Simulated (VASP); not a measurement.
Set up this calculation in VASP 6.6.1, as the native input.

```yaml
Task: single point
Functional: PBE
Potentials_or_basis: VASP PAW PBE potentials, release 64 (W_sv)
Cutoff: 520 eV
k_mesh: 11 × 11 × 1
Occupations: gaussian, width 0.1 eV
Spin: no spin polarisation
Dipole_correction: no
Further_INCAR_settings: ALGO = Fast; EDIFF = 1e-07; NBANDS = 58
```

The structure of W lies in POSCAR:

```
W
1.0
    3.1835485389      0.0000000000      0.0000000000
    0.0000000000      3.1835485389      0.0000000000
    0.0000000000      0.0000000000     14.5506456167
W
7
Direct
    0.5000000000      0.5000000000      0.1718136821
    0.0000000000      0.0000000000      0.2812091214
    0.5000000000      0.5000000000      0.3906045607
    0.0000000000      0.0000000000      0.5000000000
    0.5000000000      0.5000000000      0.6093954393
    0.0000000000      0.0000000000      0.7187908786
    0.5000000000      0.5000000000      0.8281863179
```

One way to write it, as run:

INCAR

```
  PREC = Accurate
  ENCUT = 520
  EDIFF = 1E-7
  ISMEAR = 0
  SIGMA = 0.1
  LREAL = F
  LASPH = T
  NELM = 100
  ALGO = Fast
  ISIF = 2
  LWAVE = F
  LCHARG = F
  GGA = PE
  NBANDS = 58
```

KPOINTS

```
Automatic mesh
0
Gamma
  11 11 1
```

Potentials or basis: VASP PAW PBE potentials, release 64 (W_sv).

Command:

```bash
$ cat potpaw_PBE.64/W_sv/POTCAR > POTCAR
$ mpirun -np 1 vasp_std > vasp.out
```

It gave:

The largest force is 1.634 eV/Å and the band gap on the k mesh is zero (bands 49 and 50 overlap by 1.98 eV).

Caveat: the k points lie up to 0.43 Å⁻¹ apart, too coarse for converged energies and pressures of a metal; spin-orbit coupling is left out, which moves the levels of the heavy elements.

Run time: 2.3 min on 1 thread of Intel(R) Xeon(R) 6975P-C (Granite Rapids), with other jobs on the host, peak memory 0.3 GiB.
